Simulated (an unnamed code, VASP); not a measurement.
## Two plane-wave programs on BN

```
B N
1.0
     2.48835    0.00000    0.00000
    -1.24418    2.15498    0.00000
     0.00000    0.00000    6.01917
B N
2 2
Cartesian
  0.0000 1.4367 1.5048
  1.2442 0.7183 4.5144
  0.0000 1.4367 4.5144
  1.2442 0.7183 1.5048
```

Change from the starting cell: normal strain along x +0.0000, normal strain along z -0.0733.

Alike in both runs: functional LDA; k mesh 12 × 12 × 4; occupations gaussian, width 0.05 eV; no spin polarisation.

The unnamed code relaxed the structure, and its values are those at the end. VASP's run is a single point on that final structure, the one shown.

```csv
,VASP,unnamed code
version,VASP 6.6.1,unnamed code
potentials or method,"VASP PAW LDA potentials, release 64 (B, N), cutoff 520 eV","scalar-relativistic, plane waves, PAW"
valence electrons in the cell,16,16
```

```tsv
	VASP	unnamed code	unnamed code less VASP
gap on the k mesh at the Fermi level (eV)	3.92	3.93	+0.012
least direct gap on the mesh (eV)	4.22	4.23	+0.011
pressure (GPa)	2.0	1.3	-0.67
```

LDA's correlation is that of Perdew and Zunger in VASP and of Perdew and Wang (1992) in the unnamed code. The unnamed code's warnings: stress scf threshold loose.

Cost of the runs:

|  | unnamed code | VASP |
| --- | --- | --- |
| wall time | 1.3 s | not given |
| run on | 1 thread | 1 core |
| processor | Intel Xeon 6975P-C (Granite Rapids) | AMD EPYC 9R45 (Zen 5) |
| launch command | `dft run input.yaml --threads 1 --pin off --max-ram 2048MiB --backend cpu --events-out ev --progress --plain --runs-dir out` | `mpirun -np 1 vasp_std > vasp.out` |

Each time is that of a single run on a shared host, so it is rough. The unnamed code's time covers its whole relaxation. The unnamed code was a development build.
